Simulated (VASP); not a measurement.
Write the native input for VASP 6.6.1 that does the following.

| Quantity | Value |
| --- | --- |
| Task | single point |
| Functional | LDA |
| Potentials or basis | VASP PAW LDA potentials, release 64 (Cu, O) |
| Cutoff | 520 eV |
| k mesh | 14 × 14 × 14 |
| Occupations | gaussian, width 0.15 eV |
| Spin | no spin polarisation |
| Dipole correction | no |
| Further INCAR settings | ALGO = Normal; EDIFF = 1e-07; NBANDS = 30 |

The structure of Cu3O2 lies in POSCAR:

```
Cu3O2
1.0
   -1.9550019901      1.9550019901      3.7799000000
    1.9550019901     -1.9550019901      3.7799000000
    1.9550019901      1.9550019901     -3.7799000000
Cu O
3 2
Direct
    0.2500000000      0.7500000000      0.5000000000
    0.7500000000      0.2500000000      0.5000000000
    0.0000000000      0.0000000000      0.0000000000
    0.0000000000      0.5000000000      0.5000000000
    0.5000000000      0.0000000000      0.5000000000
```

These files were run (other wordings do the same):

INCAR

```
SYSTEM = Cu3O2
PREC = Accurate
ENCUT = 520
EDIFF = 1E-7
ISMEAR = 0
SIGMA = 0.15
LREAL = .FALSE.
LASPH = .TRUE.
NELM = 60
ALGO = Normal
ISIF = 2
LWAVE = .FALSE.
LCHARG = .FALSE.
GGA = CA
NBANDS = 30
```

KPOINTS

```
Automatic mesh
0
G
  14 14 14
  0 0 0
```

Potentials or basis: VASP PAW LDA potentials, release 64 (Cu, O).

Launch:

```bash
$ cat potpaw_LDA.64/Cu/POTCAR potpaw_LDA.64/O/POTCAR > POTCAR
$ mpirun -np 1 vasp_std > vasp.out
```

Results of the run:

| Quantity | Value |
| --- | --- |
| Pressure | -10.4 GPa |
| Band gap on the k mesh | zero (an odd number of electrons rules out a gap without spin polarisation) |

Caveat: the stress differs along the axes, from -23 to -4 GPa.

Wall time 5.8 min on 1 thread of Intel(R) Xeon(R) 6975P-C (Granite Rapids), with other jobs on the host, peak memory 0.43 GiB.
